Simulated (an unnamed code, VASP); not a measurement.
**Zn: VASP beside the unnamed code**

```xyz
1
Lattice="2.5709 0.0000 0.0000 -1.2854 2.2264 0.0000 0.0000 0.0000 3.0513" Properties=species:S:1:pos:R:3 pbc="T T T"
Zn    0.0000    0.0000    1.5257
```

Alike in both runs: task relaxation of cell and atoms; functional PBE; k mesh 24 × 24 × 18; occupations gaussian, width 0.1 eV; no spin polarisation.

```csv
,VASP,unnamed code
version,VASP 6.6.1,unnamed code
potentials or method,"VASP PAW PBE potentials, release 64 (Zn)","scalar-relativistic, plane waves, PAW"
plane-wave cutoff (eV),600,420
valence electrons in the cell,12,12
```

The unnamed code gave:

* gap on the k mesh at the Fermi level, each at its own relaxed structure (eV): none
* relaxed volume (Å³/atom): 17.46
* relaxed length of the cell vector where the two differ most in proportion (Å): 2.576

Question: Estimate VASP's values.

Answer: gap on the k mesh at the Fermi level, each at its own relaxed structure (eV): none; relaxed volume (Å³/atom): 17.50; relaxed length of the cell vector where the two differ most in proportion (Å): 2.580.

A gap of «none» marks a metal or a gap that the smearing closes.

Run times:

|  | VASP | unnamed code |
| --- | --- | --- |
| wall time | not given | 31 s |
| run on | 1 core | 1 thread |
| processor | Intel Xeon 8259CL | Arm Neoverse V1 |
| launch command | `mpirun -np 1 vasp_std > vasp.out` | `dft run input.yaml --threads 1 --pin off --max-ram 2560MiB --backend cpu --events-out ev --progress --plain --runs-dir out` |

Each time is that of a single run on a shared host, so it is rough. The unnamed code's time covers its whole relaxation, of 4 steps. The unnamed code was a development build. These times show the scale of the cost.
